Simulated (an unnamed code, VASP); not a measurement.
**Mo: VASP beside the unnamed code**

```
Mo
1.0
    -1.55618    1.55618    1.55618
     1.55618   -1.55618    1.55618
     1.55618    1.55618   -1.55618
Mo
1
Direct
  0.00000 0.00000 0.00000
```

Alike in both runs: functional LDA; k mesh 8 × 8 × 8; occupations gaussian, width 0.1 eV; no spin polarisation.

The unnamed code relaxed the structure, and its values are those at the end. VASP's run is a single point on that final structure, the one shown.

|  | VASP | unnamed code |
| --- | --- | --- |
| version | VASP 6.6.1 | unnamed code |
| potentials or method | VASP PAW LDA potentials, release 64 (Mo_sv), cutoff 520 eV | scalar-relativistic, plane waves, PAW |
| valence electrons in the cell | 14 | 14 |

```tsv
	VASP	unnamed code	unnamed code less VASP
gap on the k mesh at the Fermi level (eV)	none	none	-
pressure (GPa)	1.3	0.2	-1.11
```

LDA's correlation is that of Perdew and Zunger in VASP and of Perdew and Wang (1992) in the unnamed code. A gap of «none» marks a metal or a gap that the smearing closes.

Time and hardware:

- unnamed code: 8.6 s of wall time on 3 threads of an Intel Xeon at 2.6 GHz (Ice Lake), started by `dft run input.yaml --threads 3 --pin off --max-ram 6144MiB --backend cpu --events-out ev --progress --plain --runs-dir out`.

Each run was timed once on a shared host, so it is rough. The unnamed code's time covers its whole relaxation, of 5 steps. The unnamed code was a development build. These times show the scale of the cost.
